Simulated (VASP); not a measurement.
The system is MnS.

```
Mn S
1.0
     0.00000    2.73221    2.73221
     2.73221    0.00000    2.73221
     2.73221    2.73221    0.00000
Mn S
1 1
Direct
  0.00000 0.00000 0.00000
  0.75000 0.75000 0.75000
```

Program: VASP 6.6.1. Alike in all runs: task single point; level PBEsol; potentials or basis VASP PAW PBE potentials, release 64 (Mn_pv, S); spin collinear, ferromagnetic start; cell as given; k mesh 16 × 16 × 16; cutoff (eV) 520; smearing gaussian 0.15 eV.

Q: Order these runs on this cell by their pressure, lowest first.
A. fixed moment (μB) 3.0625
B. fixed moment (μB) 0.4375
C. fixed moment (μB) 2.1875

A: B (-23.0 GPa), C (-17.2 GPa), A (-12.3 GPa).

Caveats: the cell stands under tension; the PAW data sets were made with another functional, which shifts forces and pressure a little; the total moment is fixed, so each spin has its own Fermi level and the state may be an excited one; a cell with one magnetic atom can't hold antiferromagnetic order, which such compounds often take.

Run times: 3 timed runs behind this (PBEsol single point; inputs of 2 atoms) took 1.7 to 1.9 min of wall time each, on one MPI rank of Intel Xeon 6975P-C (Granite Rapids). Launch command: `mpirun -np 1 vasp_std > vasp.out`. The hosts were shared, so the times are rough.
